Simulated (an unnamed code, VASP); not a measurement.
## Ca in VASP and in the unnamed code

```xyz
1
Lattice="0.0000 2.2115 2.2115 2.2115 0.0000 2.2115 2.2115 2.2115 0.0000" Properties=species:S:1:pos:R:3 pbc="T T T"
Ca    0.0000    0.0000    0.0000
```

Alike in both runs: task relaxation of cell and atoms; functional PBE; k mesh 8 × 8 × 8; occupations gaussian, width 0.1 eV; no spin polarisation.

|  | VASP | unnamed code |
| --- | --- | --- |
| version | VASP 6.6.1 | unnamed code |
| potentials or method | VASP PAW PBE potentials, release 64 (Ca_sv), cutoff 600 eV | scalar-relativistic, plane waves, PAW |
| valence electrons in the cell | 10 | 10 |

|  | VASP | unnamed code | unnamed code less VASP |
| --- | --- | --- | --- |
| gap on the k mesh at the Fermi level, each at its own relaxed structure (eV) | none | none | - |
| relaxed volume (Å³/atom) | 42.39 | 41.00 | -1.392 |
| relaxed cell length with the largest relative difference (Å) | 3.914 | 3.870 | -0.0433 |

A gap of «none» marks a metal or a gap that the smearing closes.

Noted on VASP's run: the volume moved by over 15 %.

Run times:

|  | VASP | unnamed code |
| --- | --- | --- |
| wall time | not given | 4.1 s |
| run on | 1 core | 1 thread |
| processor | AMD EPYC 9R45 (Zen 5) | virtual AMD Turin (Zen 5) |
| launch command | `mpirun -np 1 vasp_std > vasp.out` | `dft run input.yaml --threads 1 --pin off --max-ram 2560MiB --backend cpu --events-out ev --progress --plain --runs-dir out` |

Each time is that of a single run on a host shared with other jobs, which can slow it. The unnamed code's time covers its whole relaxation, of 9 steps. The unnamed code was a development build. These times show the scale of the cost.
